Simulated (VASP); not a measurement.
Write the native input for VASP 6.6.1 that does the following.

```
Task                   : single point
Functional             : PBE
Potentials or basis    : VASP PAW PBE potentials, release 64 (O, H, C, N)
Cutoff                 : 520 eV
k mesh                 : 1 × 1 × 1
Occupations            : fermi-dirac, width 0.05 eV
Spin                   : no spin polarisation
Dipole correction      : no
Further INCAR settings : ALGO = Normal; EDIFF = 1e-06; NBANDS = 61
```

The structure of H19C2NO8 lies in POSCAR:

```
H19C2NO8
1.0
    6.6516610000      0.0000000000      0.0000000000
    0.0000000000      6.6516610000      0.0000000000
    0.0000000000      0.0000000000      6.6516610000
O H C N
8 19 2 1
Direct
    0.8608977517      0.6980963101      0.9207624983
    0.4589680683      0.6557910874      0.5210878907
   -0.0067952952      0.0465597991      0.7488204826
    0.2946782766      0.8330851497      0.1039138946
    0.8867258870      0.6336462426      0.3045404749
    0.6363673675      0.1029968304      0.2545228929
    0.7757611219      0.3584818890      0.5870263082
    0.4210376927      0.0294512904      0.5721578415
    0.9641501574      0.7840297333      0.8538468813
    0.7490610240      0.7980563050      0.9044958846
    0.3216640175      0.6373596009      0.4686197929
    0.5385421777      0.6433881703      0.3976751070
    0.0853170359      0.0992834722      0.8546737424
   -0.0236031271      0.1596142678      0.6614738785
    0.1987473505      0.9153803839      0.1556754020
    0.4129645212      0.8909503957      0.1664396306
    0.9026767901      0.5709551344      0.1668455443
    0.9297677678      0.5375649781      0.3911053194
    0.7524436378      0.1118517615      0.3260087969
    0.5216441427      0.1285693904      0.3547534969
    0.7788731266      0.3326988552      0.7263298596
    0.6851371409      0.4974246282      0.6000907142
    0.4017943789     -0.1230670054      0.5680987050
    0.5588077925      0.0476723032      0.6248364130
    0.3424558167      0.3145229440     -0.0952995049
    0.2663094226      0.5823357504     -0.0157554632
    0.4516916902      0.4290356950      0.1115661186
    0.3191082648      0.4354401104      0.0241293115
    0.1747984451      0.3051718962      0.1223453811
    0.0619544502      0.1994990424      0.2060688300
```

The input as run:

INCAR

```
PREC = Accurate
ENCUT = 520
EDIFF = 1E-6
ISMEAR = -1
SIGMA = 0.05
LREAL = F
LASPH = T
NELM = 120
ALGO = Normal
ISIF = 2
LWAVE = F
LCHARG = F
GGA = PE
NBANDS = 61
GGA_COMPAT = F
```

KPOINTS

```
regular mesh
0
Gamma
  1 1 1
```

Potentials or basis: VASP PAW PBE potentials, release 64 (O, H, C, N).

Launch:

```sh
$ cat potpaw_PBE.64/O/POTCAR potpaw_PBE.64/H/POTCAR potpaw_PBE.64/C/POTCAR potpaw_PBE.64/N/POTCAR > POTCAR
$ mpirun -np 1 vasp_gam > vasp.out
```

Results of the run:

- Pressure: 3.1 GPa
- Largest force: 5.270 eV/Å

Caveat: the k points lie up to 0.94 Å⁻¹ apart, too coarse for converged energies, forces and pressures; the atoms stand as in a frame of molecular dynamics.

Run time: 46 s on 1 thread of Intel Xeon 8481C, on a shared host, peak memory 0.33 GiB.
